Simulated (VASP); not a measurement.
**PbS: single point with r2SCAN**

PbS:

```
CELL_PARAMETERS angstrom
2.11629 -6.09597 0.00000
2.11629 6.09597 0.00000
0.00000 0.00000 4.35408
ATOMIC_POSITIONS crystal
Pb 0.86944 0.13056 0.75000
Pb 0.13056 0.86944 0.25000
S 0.64520 0.35480 0.75000
S 0.35480 0.64520 0.25000
```

```yaml
Program: VASP 6.6.1
Task: single point
Functional: r2SCAN
Potentials_or_basis: VASP PAW PBE potentials, release 64 (Pb_d, S)
Cutoff: 520 eV
k_mesh: 6 × 6 × 6
Occupations: gaussian, width 0.01 eV
Spin: no spin polarisation
```

```
Pressure               : -2.7 GPa
Largest force          : 0.312 eV/Å
Band gap on the k mesh : 1.58 eV (least direct gap 1.83 eV)
```

Forces in eV/Å, atoms in the order of the input:
```
Pb   0.000  0.312  0.000
Pb   0.000 -0.312  0.000
S    0.000 -0.207  0.000
S    0.000  0.207  0.000
```

Levels at points of the mesh, in eV from the valence-band top:
| k point | band 18 | band 19 | band 20 | band 21 | band 22 | band 23 |
| --- | --- | --- | --- | --- | --- | --- |
| (0.00, 0.00, 0.00) | -1.44 | -1.29 | -0.37 | 5.00 | 5.21 | 5.29 |
| (0.50, 0.00, 0.00) | -1.00 | -0.30 | -0.22 | 2.19 | 2.28 | 2.64 |
| (0.50, 0.50, 0.00) | -1.64 | -1.13 | -0.35 | 1.58 | 4.80 | 5.34 |
| (0.00, 0.00, 0.50) | -0.96 | -0.04 | -0.04 | 2.26 | 2.26 | 3.20 |
| (0.50, 0.00, 0.50) | -2.81 | -1.29 | -1.29 | 3.81 | 3.81 | 5.60 |
| (0.50, 0.50, 0.50) | -1.04 | -0.30 | -0.30 | 2.01 | 2.01 | 3.58 |

Run time: 4.7 min on 1 thread of Intel(R) Xeon(R) 6975P-C (Granite Rapids), with other jobs on the host, peak memory 0.37 GiB.

Caveat: the PAW data sets were made with another functional, which shifts forces and pressure a little; spin-orbit coupling is left out, which moves the levels of the heavy elements. A k mesh can miss the band edges.
